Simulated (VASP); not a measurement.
Write the native input for VASP 6.6.1 that does the following.

| Property | Result |
| --- | --- |
| Task | single point |
| Functional | LDA |
| Potentials or basis | VASP PAW LDA potentials, release 64 (Ta_pv) |
| Cutoff | 520 eV |
| k mesh | 18 × 18 × 10 |
| Occupations | gaussian, width 0.15 eV |
| Spin | no spin polarisation |
| Dipole correction | no |
| Further INCAR settings | ALGO = Fast; EDIFF = 1e-06; NBANDS = 18 |

The structure of Ta lies in POSCAR:

```
Ta
1.0
   -1.6512800000      1.6512800000      1.6512800000
    1.6512800000     -1.6512800000      1.6512800000
    3.3025600000      3.3025600000      0.0000000000
Ta
2
Direct
    0.0064232606     -0.0064232606      0.0000000000
    0.4935767394      0.5064232606      0.5000000000
```

This cell differs from its parent crystal: atoms displaced along a vibrational mode.

The input as run:

INCAR

```
ALGO = Fast ; EDIFF = 1E-6
ENCUT = 520 ; GGA = CA
ISIF = 2 ; ISMEAR = 0
LASPH = True ; LCHARG = True
LELF = True ; LREAL = False
LVHAR = True ; LWAVE = False
NBANDS = 18 ; NELM = 100
PREC = Accurate ; SIGMA = 0.15
```

KPOINTS

```
k-points
0
Gamma
  18 18 10
```

Potentials or basis: VASP PAW LDA potentials, release 64 (Ta_pv).

The run is started by

```bash
$ cat potpaw_LDA.64/Ta_pv/POTCAR > POTCAR
$ mpirun -np 1 vasp_std > vasp.out
```

It gave:

```
Pressure               : -8.3 GPa
Largest force          : 0.162 eV/Å
Band gap on the k mesh : zero (bands 11 and 12 overlap by 3.05 eV)
```

Caveat: the cell differs from its parent crystal (atoms displaced along a vibrational mode); the cell stands under tension; spin-orbit coupling is left out, which moves the levels of the heavy elements.

It took 3.2 min on 1 thread of Oxide Virtual Turin-like Processor, on a shared host, peak memory 0.34 GiB.
